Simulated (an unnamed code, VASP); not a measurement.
One calculation of BaHfO3, two programs

The input POSCAR:

```
BaHfO3
1.0
    4.3023705340      0.0000000000      0.0000000000
    0.0000000000      4.3023705340      0.0000000000
    0.0000000000      0.0000000000      4.3023705340
Ba Hf O
1 1 3
Direct
    0.0000000000      0.0000000000      0.0000000000
    0.5000000000      0.5000000000      0.5000000000
    0.5000000000      0.5000000000      0.0000000000
    0.5000000000      0.0000000000      0.5000000000
    0.0000000000      0.5000000000      0.5000000000
```

The input INCAR.step1:

```
SYSTEM = BaHfO3
ALGO = Normal ; EDIFF = 1E-5
ENCUT = 520 ; GGA = PE
ISIF = 2 ; ISMEAR = 0
LASPH = .True. ; LCHARG = .False.
LREAL = .False. ; LWAVE = .True.
NBANDS = 27 ; NELM = 60
PREC = Accurate ; SIGMA = 0.01
```

The input INCAR.step2:

```
SYSTEM = BaHfO3
ALGO = Normal ; EDIFF = 1E-7
ENCUT = 520 ; GGA = PE
HFSCREEN = 0.2079 ; ISIF = 2
ISMEAR = 0 ; ISTART = 1
LASPH = .True. ; LCHARG = .False.
LHFCALC = .True. ; LREAL = .False.
LWAVE = .False. ; NBANDS = 27
NELM = 60 ; PREC = Accurate
PRECFOCK = Fast ; SIGMA = 0.01
```

File KPOINTS:

```
k-points
0
Gamma
  4 4 4
  0 0 0
```

Input for the unnamed code:

```yaml
crystal:
  lattice:
    - [4.302370534, 0.0, 0.0]
    - [0.0, 4.302370534, 0.0]
    - [0.0, 0.0, 4.302370534]
  atoms:
    - { symbol: Ba, position: [0.0, 0.0, 0.0] }
    - { symbol: Hf, position: [0.5, 0.5, 0.5] }
    - { symbol: O, position: [0.5, 0.5, 0.0] }
    - { symbol: O, position: [0.5, 0.0, 0.5] }
    - { symbol: O, position: [0.0, 0.5, 0.5] }
kpoints:
  mp_grid: { grid: [4, 4, 4] }
  band_path:
    path: [[0.0, 0.0, 0.0], [0.0, 0.5, 0.0], [0.5, 0.5, 0.0], [0.5, 0.5, 0.5]]
    npoints: 1
hamiltonian:
  xc: hse06
scf:
  occupations: { method: fixed }
  n_extra_bands: 5
output:
  forces: true
  stress: true
  eigenvalues: true
```

Change from the starting cell: hydrostatic strain +3.0%.

Alike in both runs: task single point; functional HSE06; k mesh 4 × 4 × 4; no spin polarisation.

|  | VASP | unnamed code |
| --- | --- | --- |
| version | VASP 6.6.1 | unnamed code |
| potentials or method | VASP PAW PBE potentials, release 64 (Ba_sv, Hf_pv, O) | plane waves, PAW |
| plane-wave cutoff (eV) | 520 | 420 |
| occupations | gaussian, width 0.01 eV | fixed |
| valence electrons in the cell | 38 | 54 |

```tsv
	VASP	unnamed code	unnamed code less VASP
gap on the k mesh at the Fermi level (eV)	4.83	4.96	+0.124
pressure (GPa)	-13.7	-12.6	+1.13
```

VASP's potentials hold 38 valence electrons a cell and the unnamed code's 54, so a difference there can come from the potentials and not from the codes. The unnamed code's warnings: stress exchange threshold loose, stress scf threshold loose.

Spin-orbit coupling is off throughout.

Time and hardware:

|  | unnamed code | VASP |
| --- | --- | --- |
| wall time | 41 s | not given |
| run on | 2 threads | 1 core |
| processor | AMD EPYC 7R13 (Zen 3) | Intel Xeon Platinum 8259CL (Skylake/Cascade Lake) |
| GPUs | 1 NVIDIA H100 GPU | none |
| launch command | not recorded | `mpirun -np 1 vasp_std > vasp.out` |

Each time is that of a single run on a host shared with other jobs, which can slow it. A time includes anything else that the run computed. The unnamed code was a development build. These times show the scale of the cost.
